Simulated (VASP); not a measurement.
# RbCu (Cmcm) in VASP: single point with PBE

Aim: the single point of RbCu with PBE.

Everything below comes from runs of VASP 6.6.1. Logs are shortened: lines on timing, memory, paths and dates and some standing lists are left out, and cuts for length are marked.

## (1) The cell of the first run

It takes space group Cmcm (No. 63, orthorhombic). Conventional cell: a = 5.452 Å, b = 11.512 Å, c = 4.659 Å, α = 90.00°, β = 90.00°, γ = 90.00°. Within 4.9 Å of Rb (site symmetry m2m) lie 9 Cu at 3.40 to 4.88 Å and 8 Rb at 4.20 to 4.66 Å. Cu (site symmetry m2m) has 2 Cu at 2.39 Å within 3.2 Å.

## (2) Single point, PBE

File INCAR:

```
PREC = Accurate
ENCUT = 520
EDIFF = 1E-7
ISMEAR = 0
SIGMA = 0.1
LREAL = False
LASPH = True
NELM = 60
ALGO = Fast
ISIF = 2
LWAVE = False
LCHARG = False
GGA = PE
NBANDS = 28
```

File KPOINTS:

```
regular mesh
0
Gamma
  10 10 10
```

File POSCAR:

```
RbCu
1.0
    2.7261960601     -5.7561573415      0.0000000000
    2.7261960601      5.7561573415      0.0000000000
    0.0000000000      0.0000000000      4.6585503700
Rb Cu
2 2
Direct
    0.8480860100      0.1519139900      0.2500000000
    0.1519139900      0.8480860100      0.7500000000
    0.5240609334      0.4759390666      0.2500000000
    0.4759390666      0.5240609334      0.7500000000
```

Potentials or basis: VASP PAW PBE potentials, release 64 (Rb_sv, Cu).

Command:

```bash
$ cat potpaw_PBE.64/Rb_sv/POTCAR potpaw_PBE.64/Cu/POTCAR > POTCAR
$ mpirun -np 1 vasp_std > vasp.out
```

OUTCAR:

```text
PREC = Accurate
   ENCUT = 520
   EDIFF = 1E-7
   ISMEAR = 0
   LREAL = False
   LASPH = True
   NELM = 60
   ISIF = 2
   GGA = PE

 ion  position               nearest neighbor table
   1  0.848  0.152  0.250-   3 3.40   3 3.40   3 3.73   4 3.88   4 3.88   4 3.88   4 3.88   2 4.20
                             2 4.20   2 4.24   2 4.24   2 4.24   2 4.24
   2  0.152  0.848  0.750-   4 3.40   4 3.40   4 3.73   3 3.88   3 3.88   3 3.88   3 3.88   1 4.20
                             1 4.20   1 4.24   1 4.24   1 4.24   1 4.24
   3  0.524  0.476  0.250-   4 2.39   4 2.39   1 3.40   1 3.40   1 3.73   2 3.88   2 3.88   2 3.88
                             2 3.88
   4  0.476  0.524  0.750-   3 2.39   3 2.39   2 3.40   2 3.40   2 3.73   1 3.88   1 3.88   1 3.88
                             1 3.88

  LATTYP: Found a base centered orthorhombic cell.
 ALAT       =     5.4523921202
 B/A-ratio  =     2.1114245691
 C/A-ratio  =     0.8544048680

  Lattice vectors:

 A1 = (   2.7261960601,  -5.7561573415,   0.0000000000)
 A2 = (   2.7261960601,   5.7561573415,   0.0000000000)
 A3 = (   0.0000000000,   0.0000000000,   4.6585503700)

Analysis of symmetry for initial positions (statically):
=====================================================================
 Subroutine PRICEL returns:
 Original cell was already a primitive cell.

 Routine SETGRP: Setting up the symmetry group for a
 base centered orthorhombic supercell.

 Subroutine GETGRP returns: Found  8 space group operations
 (whereof  4 operations were pure point group operations)
 out of a pool of  8 trial point group operations.

The static configuration has the point symmetry C_2h.
 The point group associated with its full space group is D_2h.

Analysis of symmetry for dynamics (positions and initial velocities):
=====================================================================
 Subroutine PRICEL returns:
 Original cell was already a primitive cell.

 Routine SETGRP: Setting up the symmetry group for a
 base centered orthorhombic supercell.

 Subroutine GETGRP returns: Found  8 space group operations
 (whereof  4 operations were pure point group operations)
 out of a pool of  8 trial point group operations.

The dynamic configuration has the point symmetry C_2h.
 The point group associated with its full space group is D_2h.

 Subroutine INISYM returns: Found  8 space group operations
 (whereof  4 operations are pure point group operations),
 and found     1 'primitive' translations

----------------------------------------------------------------------------------------

                                     Primitive cell

  volume of cell :     146.2078

  direct lattice vectors                    reciprocal lattice vectors
     2.726196060 -5.756157341  0.000000000     0.183405738 -0.086863505  0.000000000
     2.726196060  5.756157341  0.000000000     0.183405738  0.086863505  0.000000000
     0.000000000  0.000000000  4.658550370     0.000000000  0.000000000  0.214659051

  length of vectors
     6.369104513  6.369104513  4.658550370     0.202935786  0.202935786  0.214659051

  position of ions in fractional coordinates (direct lattice)
     0.848086010  0.151913990  0.250000000
     0.151913990  0.848086010  0.750000000
     0.524060933  0.475939067  0.250000000
     0.475939067  0.524060933  0.750000000

  ion indices of the primitive-cell ions
   primitive index   ion index
                 1           1
                 2           2
                 3           3
                 4           4

----------------------------------------------------------------------------------------

 KPOINTS: regular mesh

Automatic generation of k-mesh.
 Grid dimensions read from file:
 generate k-points for:   10   10   10

 Generating k-lattice:

  Cartesian coordinates                     Fractional coordinates (reciprocal lattice)
     0.018340574 -0.008686350  0.000000000     0.100000000 -0.000000000  0.000000000
     0.018340574  0.008686350  0.000000000    -0.000000000  0.100000000  0.000000000
     0.000000000  0.000000000  0.021465905     0.000000000  0.000000000  0.100000000

  Length of vectors
     0.020293579  0.020293579  0.021465905

  Shift w.r.t. Gamma in fractional coordinates (k-lattice)
     0.000000000  0.000000000  0.000000000

 Subroutine IBZKPT returns following result:
 ===========================================

 Found    186 irreducible k-points:

 Following reciprocal coordinates:
            Coordinates               Weight
  0.000000  0.000000  0.000000      1.000000
  0.100000  0.000000  0.000000      4.000000
  0.200000  0.000000  0.000000      4.000000
  0.300000  0.000000  0.000000      4.000000
  0.400000  0.000000  0.000000      4.000000
  0.500000  0.000000  0.000000      2.000000
[... 16 lines left out ...]
  0.300000  0.300000  0.000000      2.000000
  0.400000  0.300000  0.000000      4.000000
 [... further k-points ...]
   k-points           NKPTS =    186   k-points in BZ     NKDIM =    186   number of bands    NBANDS=     28
   number of dos      NEDOS =    301   number of ions     NIONS =      4
   total plane-waves  NPLWV =  82944
   dimension x,y,z NGX =    48 NGY =   48 NGZ =   36
   dimension x,y,z NGXF=    96 NGYF=   96 NGZF=   72
   ions per type =               2   2
   NGX,Y,Z   is equivalent  to a cutoff of  12.53, 12.53, 12.85 a.u.
   NGXF,Y,Z  is equivalent  to a cutoff of  25.06, 25.06, 25.69 a.u.
 SYSTEM =  unknown system
   PREC   = accura    normal or accurate (medium, high low for compatibility)
   ISTART =      0    job   : 0-new  1-cont  2-samecut
   ICHARG =      2    charge: 1-file 2-atom 10-const
   ISPIN  =      1    spin polarized calculation?
   LNONCOLLINEAR =      F non collinear calculations
   LSORBIT =      F    spin-orbit coupling
   LASPH  =      T    aspherical Exc in radial PAW
   ENCUT  =  520.0 eV  38.22 Ry    6.18 a.u.  11.84 11.84  8.66*2*pi/ulx,y,z
   NELM   =     60;   NELMIN=  2; NELMDL= -5     # of ELM steps
   EDIFF  = 0.1E-06   stopping-criterion for ELM
   LREAL  =      F    real-space projection
   EDIFFG = 0.1E-05   stopping-criterion for IOM
   NSW    =      0    number of steps for IOM
   IBRION =     -1    ionic relax: 0-MD 1-quasi-New 2-CG
   NFREE  =      0    steps in history (QN), initial steepest desc. (CG)
   ISIF   =      2    stress and relaxation
   ISYM   =      2    0-nonsym 1-usesym 2-fastsym
   POTIM  = 0.5000    time-step for ionic-motion
   TEBEG  =    0.0;   TEEND  =   0.0 temperature during run
   PSTRESS=    0.0 pullay stress
   NELECT =      40.0000    total number of electrons
   NUPDOWN=      -1.0000    fix difference up-down
   EMIN   =  10.00;   EMAX   =-10.00  energy-range for DOS
   EFERMI =   0.00;   METHOD = LEGACY
   ISMEAR =     0;   SIGMA  =   0.10  broadening in eV -4-tet -1-fermi 0-gaus
   EFERMI_NEDOS =   21; number of points for ismear=-14 and -15
   IALGO  =     68    algorithm
   IMIX   =      4    mixing-type and parameters
     AMIX     =   0.40;   BMIX     =  1.00
     AMIX_MAG =   1.60;   BMIX_MAG =  1.00
  volume/ion in A,a.u.               =      36.55       246.66
  Fermi-wavevector in a.u.,A,eV,Ry     =   1.062767  2.008338 15.367417  1.129473
  Thomas-Fermi vector in A             =   2.198229
   LORBIT       =      0    0 simple, 1 ext, 2 COOP (PROOUT), +10 PAW based schemes
   GGA     = PE    functional components
   LHFCALC =     F    Hartree Fock is set to
   AEXX    =    0.0000 exact exchange contribution
   IVDW    =     0    specifies the selected vdW correction
   LEPSILON=     F    determine dielectric tensor
   LRPA    =     F    only Hartree local field effects (RPA)
 non-spin polarized calculation
 RMM-DIIS sequential band-by-band and
 Gauss-broadening in eV      SIGMA  =   0.10
  energy-cutoff  :      520.00
  volume of cell :      146.21
 maximum number of plane-waves:      3962
   NGX = 23   NGY = 23   NGZ = 17

 number of electron      39.9999998 magnetization

 Free energy of the ion-electron system (eV)
  ---------------------------------------------------
  ext. energy  EPLUGINS =         0.00000000
  ---------------------------------------------------
  free energy    TOTEN  =        -8.05237061 eV

  energy without entropy =       -8.04766716  energy(sigma->0) =       -8.05001889

 E-fermi :   1.6333     XC(G=0):  -7.6104

 val. band max:        1.6264439680   @ k =   0.2000   0.1000   0.2000
 cond. band min:       1.6378585642   @ k =  -0.2000   0.1000   0.2000
 fundamental gap:      0.0114145963
 Fermi energy:         1.6332566826

 k-point     1 :       0.0000    0.0000    0.0000
  band No.  band energies     occupation
      1     -26.6177      2.00000
      2     -26.5754      2.00000
      3     -10.8735      2.00000
      4     -10.7883      2.00000
      5     -10.7558      2.00000
      6     -10.6129      2.00000
[... 20 lines left out ...]
     27       6.1426      0.00000
     28       7.0133      0.00000

 k-point     2 :       0.1000    0.0000    0.0000
  band No.  band energies     occupation
      1     -26.6168      2.00000
      2     -26.5763      2.00000
      3     -10.8728      2.00000
      4     -10.7845      2.00000
      5     -10.7610      2.00000
      6     -10.6173      2.00000
[... 20 lines left out ...]
     27       6.0884      0.00000
     28       6.7117      0.00000

 k-point     3 :       0.2000    0.0000    0.0000
  band No.  band energies     occupation
      1     -26.6141      2.00000
      2     -26.5787      2.00000
      3     -10.8721      2.00000
      4     -10.7744      2.00000
      5     -10.7734      2.00000
      6     -10.6279      2.00000
[... 20 lines left out ...]
     27       6.0093      0.00000
     28       6.6072      0.00000

 k-point     4 :       0.3000    0.0000    0.0000
  band No.  band energies     occupation
      1     -26.6101      2.00000
      2     -26.5824      2.00000
      3     -10.8731      2.00000
      4     -10.7915      2.00000
      5     -10.7570      2.00000
      6     -10.6408      2.00000
[... 20 lines left out ...]
     27       5.9462      0.00000
     28       6.5559      0.00000

 k-point     5 :       0.4000    0.0000    0.0000
  band No.  band energies     occupation
      1     -26.6058      2.00000
      2     -26.5865      2.00000
      3     -10.8752      2.00000
      4     -10.8066      2.00000
      5     -10.7392      2.00000
      6     -10.6580      2.00000
[... 20 lines left out ...]
     27       5.8850      0.00000
     28       6.5208      0.00000

 k-point     6 :       0.5000    0.0000    0.0000
  band No.  band energies     occupation
      1     -26.6035      2.00000
      2     -26.5886      2.00000
      3     -10.8763      2.00000
      4     -10.8127      2.00000
      5     -10.7300      2.00000
      6     -10.6671      2.00000
[... 463 lines left out ...]
      5     -10.7629      2.00000
      6     -10.6370      2.00000
[... 20 lines left out ...]
     27       6.3086      0.00000
     28       6.8633      0.00000

 k-point    22 :      -0.2000    0.2000    0.0000
  band No.  band energies     occupation
      1     -26.6141      2.00000
      2     -26.5791      2.00000
      3     -10.8539      2.00000
      4     -10.7733      2.00000
      5     -10.7707      2.00000
      6     -10.6265      2.00000
[... 20 lines left out ...]
     27       6.3027      0.00000
     28       6.6622      0.00000

 k-point    23 :       0.3000    0.3000    0.0000
  band No.  band energies     occupation
      1     -26.5993      2.00000
      2     -26.5929      2.00000
      3     -10.8936      2.00000
      4     -10.7570      2.00000
      5     -10.7125      2.00000
      6     -10.6878      2.00000
[... 20 lines left out ...]
     27       6.2702      0.00000
     28       6.3488      0.00000

 k-point    24 :       0.4000    0.3000    0.0000
  band No.  band energies     occupation
      1     -26.5987      2.00000
      2     -26.5937      2.00000
      3     -10.8807      2.00000
      4     -10.7464      2.00000
      5     -10.7097      2.00000
      6     -10.6952      2.00000
[... 20 lines left out ...]
     27       6.0735      0.00000
     28       6.6330      0.00000

 [... further k-points ...]

------------------------ aborting loop because EDIFF is reached ----------------------------------------

  FORCE on cell =-STRESS in cart. coord.  units (eV):
  Direction    XX          YY          ZZ          XY          YZ          ZX
  --------------------------------------------------------------------------------------
  -------------------------------------------------------------------------------------
  Total        0.0290546      0.0302721      0.1028656      0.0000000     -0.0000000      0.0000000
  in kB        0.3183864      0.3317288      1.1272242      0.0000000     -0.0000000      0.0000000
  external PRESSURE =       0.5924465 kB  Pullay stress =       0.0000000 kB

 VOLUME and BASIS-vectors are now :
 -----------------------------------------------------------------------------
  energy-cutoff  :      520.00
  volume of cell :      146.21
      direct lattice vectors                 reciprocal lattice vectors
     2.726196060 -5.756157341  0.000000000     0.183405738 -0.086863505  0.000000000
     2.726196060  5.756157341  0.000000000     0.183405738  0.086863505  0.000000000
     0.000000000  0.000000000  4.658550370     0.000000000  0.000000000  0.214659051

 POSITION                                       TOTAL-FORCE (eV/Angst)
 -----------------------------------------------------------------------------------
      2.72620     -4.00728      1.16464         0.000000     -0.000489     -0.000000
      2.72620      4.00728      3.49391         0.000000      0.000489      0.000000
      2.72620     -0.27700      1.16464         0.000000     -0.007328      0.000000
      2.72620      0.27700      3.49391         0.000000      0.007328     -0.000000
 -----------------------------------------------------------------------------------
    total drift:                                0.000000      0.000000      0.000000

  FREE ENERGIE OF THE ION-ELECTRON SYSTEM (eV)
  ---------------------------------------------------
  free  energy   TOTEN  =        -8.0523706141 eV

  energy  without entropy=       -8.0476671577  energy(sigma->0) =       -8.05001889
```

It took 17 min on 1 thread of Intel Xeon 6975P-C (Granite Rapids), shared host; peak memory 0.75 GiB.

What came out:

```yaml
Free_energy: -8.0524 eV
Pressure: 0.1 GPa
Largest_force: 0.007 eV/Å
Band_gap_on_the_k_mesh: zero (bands 20 and 21 overlap by 0.48 eV)
```

Forces on the atoms (eV/Å):
```
Rb   0.000  0.000  0.000
Rb   0.000  0.000  0.000
Cu   0.000 -0.007  0.000
Cu   0.000  0.007  0.000
```

Levels at points of the mesh, in eV from the Fermi level:
```tsv
k point	band 16	band 17	band 18	band 19	band 20	band 21	band 22	band 23	band 24	band 25
(0.00, 0.00, 0.00)	-2.05	-1.90	-1.89	-1.58	0.05	1.14	1.53	1.90	2.35	3.51
(0.50, 0.00, 0.00)	-2.06	-1.89	-1.83	-1.58	-0.94	0.74	1.09	1.97	3.35	3.40
(0.50, 0.50, 0.00)	-2.07	-1.89	-1.87	-1.58	-1.27	1.42	1.69	2.09	3.31	3.43
(0.00, 0.00, 0.50)	-2.21	-2.05	-2.05	-1.73	-1.73	1.85	1.85	2.02	2.02	2.95
(0.50, 0.00, 0.50)	-2.08	-2.05	-2.05	-1.70	-1.70	1.19	1.19	2.05	2.05	2.74
(0.50, 0.50, 0.50)	-2.16	-2.06	-2.06	-1.76	-1.76	0.82	0.82	2.57	2.57	3.68
```
